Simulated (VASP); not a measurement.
Write the native input for VASP 6.6.1 that does the following.

```yaml
Task: single point
Functional: PBE
Potentials_or_basis: VASP PAW PBE potentials, release 64 (Na_pv, V_sv, Te)
Cutoff: 520 eV
k_mesh: 3 × 3 × 3
Occupations: gaussian, width 0.2 eV
Spin: collinear spin, ferromagnetic start
Starting_moments: "[0.0, 0.0, 2.0, 2.0, 0.0, 0.0, 0.0] μB"
Dipole_correction: no
Further_INCAR_settings: ALGO = Fast; EDIFF = 1e-06; NBANDS = 42
```

The structure of Na2V2Te3 lies in POSCAR:

```
Na2V2Te3
1.0
    4.1500133669      2.3960113345      4.5867972197
   -4.1500133669      2.3960113345      4.5867972197
    0.0000000000     -4.7920226690      4.5867972197
Na V Te
2 2 3
Direct
    0.0000000000      0.0000000000      0.0000000000
    0.5000000000      0.5000000000      0.5000000000
    0.2698383864      0.2698383864      0.2698383864
    0.7301616136      0.7301616136      0.7301616136
    0.5000000000      0.5000000000      0.0000000000
    0.0000000000      0.5000000000      0.5000000000
    0.5000000000      0.0000000000      0.5000000000
```

The cell was generated, and may not be a known phase.

The input as run:

INCAR

```
  PREC = Accurate
  ENCUT = 520
  EDIFF = 1E-6
  ISMEAR = 0
  SIGMA = 0.2
  LREAL = F
  LASPH = T
  NELM = 150
  ALGO = Fast
  ISIF = 2
  LWAVE = F
  LCHARG = F
  ISPIN = 2
  MAGMOM = 0 0 2 2 0 0 0
  LORBIT = 11
  LMAXMIX = 4
  GGA = PE
  NBANDS = 42
```

KPOINTS

```
regular mesh
0
Gamma
  3 3 3
```

Potentials or basis: VASP PAW PBE potentials, release 64 (Na_pv, V_sv, Te).

Run with:

```bash
$ cat potpaw_PBE.64/Na_pv/POTCAR potpaw_PBE.64/V_sv/POTCAR potpaw_PBE.64/Te/POTCAR > POTCAR
$ mpirun -np 1 vasp_std > vasp.out
```

It gave:

```json
{"Pressure": "0.4 GPa", "Largest force": "0.038 eV/Å", "Band gap on the k mesh": "zero (filled and empty bands overlap)", "Net moment": "5.99 μB per cell", "Site moments": "Na +0.03, +0.01; V +2.50; Te -0.12 μB", "Valence electrons inside the program's atomic spheres": "Na 5.99, 6.03; V 11.47; Te 3.47"}
```

Caveat: spin-orbit coupling is left out, which moves the levels of the heavy elements.

It took 4.5 min on 1 thread of AMD EPYC 7R43 64-Core Processor (Zen 3), on a shared host, peak memory 0.46 GiB.
